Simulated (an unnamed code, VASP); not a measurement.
## One calculation of C, two programs

Contents of INCAR:

```
ALGO = Normal
EDIFF = 1E-6
ENCUT = 600
GGA = PE
GGA_COMPAT = F
ISIF = 2
ISMEAR = 0
LASPH = T
LCHARG = T
LELF = T
LREAL = F
LVHAR = T
LWAVE = F
NBANDS = 26
NELM = 120
PREC = Accurate
SIGMA = 0.05
```

KPOINTS

```
k-points
0
Gamma
  12 12 4
```

Contents of POSCAR:

```
C
1.0
    2.5180642186      0.0000000000      0.0000000000
   -1.2590321093      2.1807075817      0.0000000000
    0.0000000000      0.0000000000      8.3046919353
C
8
Direct
   -0.0634505784     -0.0531937436      0.0929732494
    0.0634505784      0.0531937436      0.5929732494
    0.0634505784      0.0531937436      0.4070267506
   -0.0634505784     -0.0531937436      0.9070267506
    0.2813755705      0.6231079162      0.1555299995
    0.7186244295      0.3768920838      0.6555299995
    0.3852910962      0.7102254172      0.3444700005
    0.6147089038      0.2897745828      0.8444700005
```

Input for the unnamed code:

```yaml
crystal:
  lattice:
    - [2.5180642186, 0.0, 0.0]
    - [-1.2590321093, 2.1807075817, 0.0]
    - [0.0, 0.0, 8.3046919353]
  atoms:
    - { symbol: C, position: [-0.0634505784, -0.0531937436, 0.0929732494] }
    - { symbol: C, position: [0.0634505784, 0.0531937436, 0.5929732494] }
    - { symbol: C, position: [0.0634505784, 0.0531937436, 0.4070267506] }
    - { symbol: C, position: [-0.0634505784, -0.0531937436, 0.9070267506] }
    - { symbol: C, position: [0.2813755705, 0.6231079162, 0.1555299995] }
    - { symbol: C, position: [0.7186244295, 0.3768920838, 0.6555299995] }
    - { symbol: C, position: [0.3852910962, 0.7102254172, 0.3444700005] }
    - { symbol: C, position: [0.6147089038, 0.2897745828, 0.8444700005] }
basis:
  ecutwfc: 520.0
kpoints:
  mp_grid: { grid: [12, 12, 4] }
hamiltonian:
  xc: pbe
  pseudopotentials: { kind: paw, paw: { folder: soft_1 } }
scf:
  occupations: { method: gaussian, width: 0.05 }
output:
  forces: true
  stress: true
  eigenvalues: true
```

Change from the starting cell: mode 4 frozen in at -0.093 Å and mode 5 at -0.116 Å (largest displacements).

Alike in both runs: task single point; functional PBE; k mesh 12 × 12 × 4; occupations gaussian, width 0.05 eV; no spin polarisation.

|  | VASP | unnamed code |
| --- | --- | --- |
| version | VASP 6.6.1 | unnamed code |
| potentials or method | VASP PAW PBE potentials, release 64 (C) | scalar-relativistic, plane waves, PAW |
| plane-wave cutoff (eV) | 600 | 520 |
| valence electrons in the cell | 32 | 32 |

VASP gave:

| Property | Result |
| --- | --- |
| gap on the k mesh at the Fermi level (eV) | 4.48 |
| least direct gap on the mesh (eV) | 5.32 |
| pressure (GPa) | 0.2 |
| traceless stress, the component that is largest in VASP (GPa) | -1.36 |
| rms of the force components (eV/Å) | 0.529 |

Task: Which values does the unnamed code return?

Result: gap on the k mesh at the Fermi level (eV): 4.49; least direct gap on the mesh (eV): 5.32; pressure (GPa): 0.2; traceless stress, the component that is largest in VASP (GPa): -1.36; rms of the force components (eV/Å): 0.528.

Atom by atom the forces differ by 0.006 eV/Å (rms over components). With one functional, cell and mesh, what is left measures potentials, basis and numerics.

Run times:

- unnamed code: 29 s of wall time on 2 threads of an Arm Neoverse N1, started by `dft run input.yaml --threads 2 --pin off --max-ram 4096MiB --backend cpu --events-out ev --progress --plain --runs-dir out`.

Each time is that of a single run on a host shared with other jobs, which can slow it. A run may also have computed things that aren't shown. The unnamed code was a development build.
